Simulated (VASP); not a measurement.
A run of VASP 6.6.1 is set up as follows.

INCAR

```
ALGO = Normal ; EDIFF = 1E-6
ENCUT = 600 ; GGA = PE
GGA_COMPAT = False ; ISIF = 2
ISMEAR = 0 ; LASPH = True
LCHARG = True ; LELF = True
LREAL = False ; LVHAR = True
LWAVE = False ; NBANDS = 16
NELM = 120 ; PREC = Accurate
SIGMA = 0.02
```

KPOINTS

```
k-points
0
Gamma
  6 6 4
```

Contents of POSCAR:

```
MgSe
1.0
    4.6015981123      0.0000000000      0.0000000000
    0.0000000000      4.6015981123      0.0000000000
    0.0000000000      0.0000000000      5.0090984550
Mg Se
2 2
Direct
    0.0000000000      0.0000000000      0.0000000000
    0.5000000000      0.5000000000      0.0000000000
    0.5000000000      0.0000000000      0.7472467898
    0.0000000000      0.5000000000      0.2527532102
```

Potentials or basis: VASP PAW PBE potentials, release 64 (Mg, Se).

Launch:

```console
$ cat potpaw_PBE.64/Mg/POTCAR potpaw_PBE.64/Se/POTCAR > POTCAR
$ mpirun -np 1 vasp_std > vasp.out
```

(1) What does it give for the band gap on the k mesh?

(2) What does it give for the pressure?

## Answers

(1) 2.23 eV.

(2) -0.1 GPa.

Caveat: the cell differs from its parent crystal (atoms taken out).

The PBE single point behind this (4 atoms in its input) took 81 s of wall time on one MPI rank of Intel Xeon 8259CL. The host was shared with other jobs.
